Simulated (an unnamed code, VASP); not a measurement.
## Two plane-wave programs on BO

```
B O
1.0
     0.00000    3.19906    2.20925
     1.26144    0.00000    2.20925
     1.26144    3.19906    0.00000
B O
1 1
Direct
  0.00022 0.00022 0.99978
  0.66648 0.66648 0.33352
```

Change from the starting cell: species swapped into the BN type (Fmm2, No. 42).

Alike in both runs: functional PBE; k mesh 8 × 8 × 8; occupations gaussian, width 0.1 eV; no spin polarisation.

The unnamed code relaxed the structure, and its values are those at the end. VASP's run is a single point on that final structure, the one shown.

|  | VASP | unnamed code |
| --- | --- | --- |
| version | VASP 6.6.1 | unnamed code |
| potentials or method | VASP PAW PBE potentials, release 64 (B, O) | scalar-relativistic, plane waves, PAW |
| plane-wave cutoff (eV) | 520 | 420 |
| valence electrons in the cell | 9 | 9 |

VASP gave:

| Property | Result |
| --- | --- |
| gap on the k mesh at the Fermi level (eV) | none |
| pressure (GPa) | 0.1 |
| rms of the force components (eV/Å) | 0.017 |

**Question.** Which values does the unnamed code return?

**Answer.** gap on the k mesh at the Fermi level (eV): none; pressure (GPa): 0.0; rms of the force components (eV/Å): 0.017.

A gap of «none» marks a metal or a gap that the smearing closes. With one functional, cell and mesh, what is left measures potentials, basis and numerics.

The k mesh is coarse, so the values compare programs but aren't converged.

How long it took:

|  | unnamed code | VASP |
| --- | --- | --- |
| wall time | 17 s | not given |
| run on | 1 thread | 1 core |
| processor | Arm Neoverse V2 | Intel Xeon Platinum 8559C (Emerald Rapids) |
| launch command | `dft run input.yaml --threads 1 --pin off --max-ram 2048MiB --backend cpu --events-out ev --progress --plain --runs-dir out` | `mpirun -np 1 vasp_std > vasp.out` |

Each run was timed once on a shared host, so it is rough. The unnamed code's time covers its whole relaxation, of 8 steps. The unnamed code was a development build.
